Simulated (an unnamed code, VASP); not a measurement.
**AlGa3N4: VASP beside the unnamed code**

```
CELL_PARAMETERS angstrom
5.13892 0.00000 0.00002
0.00000 3.16341 0.00000
-0.00369 0.00000 5.47699
ATOMIC_POSITIONS crystal
Al 0.00058 0.50000 0.66730
Ga 0.49917 0.50000 0.33506
Ga 0.49925 0.00000 0.83146
Ga 0.99986 0.00000 0.16619
N 0.11941 0.50000 0.34060
N 0.11733 0.00000 0.82593
N 0.62024 0.00000 0.16619
N 0.63175 0.50000 0.66727
```

Alike in both runs: functional r2SCAN; k mesh 6 × 8 × 4; occupations gaussian, width 0.02 eV; no spin polarisation.

The unnamed code relaxed the structure, and its values are those at the end. VASP's run is a single point on that final structure, the one shown.

|  | VASP | unnamed code |
| --- | --- | --- |
| version | VASP 6.6.1 | unnamed code |
| potentials or method | VASP PAW PBE potentials, release 64 (Al, Ga_d, N) | scalar-relativistic, plane waves, PAW |
| plane-wave cutoff (eV) | 520 | 500 |
| valence electrons in the cell | 62 | 62 |

VASP gave:

* gap on the k mesh at the Fermi level (eV): 2.88
* least direct gap on the mesh (eV): 2.88
* pressure (GPa): 0.7
* rms of the force components (eV/Å): 0.030

Task: What did the unnamed code give for the same quantities?

Result: gap on the k mesh at the Fermi level (eV): 2.89; least direct gap on the mesh (eV): 2.89; pressure (GPa): 0.0; rms of the force components (eV/Å): 0.001.

VASP's potentials were made for PBE, not for r2SCAN.

How long it took:

- unnamed code: 145 s of wall time on 2 threads of an Arm Neoverse V1, started by `dft run input.yaml --threads 2 --pin off --max-ram 5120MiB --backend cpu --events-out ev --progress --plain --runs-dir out`.

Each run was timed once on a host shared with other jobs, which can slow it. The unnamed code's time covers its whole relaxation, of 5 steps. The unnamed code was a development build. These times show the scale of the cost.
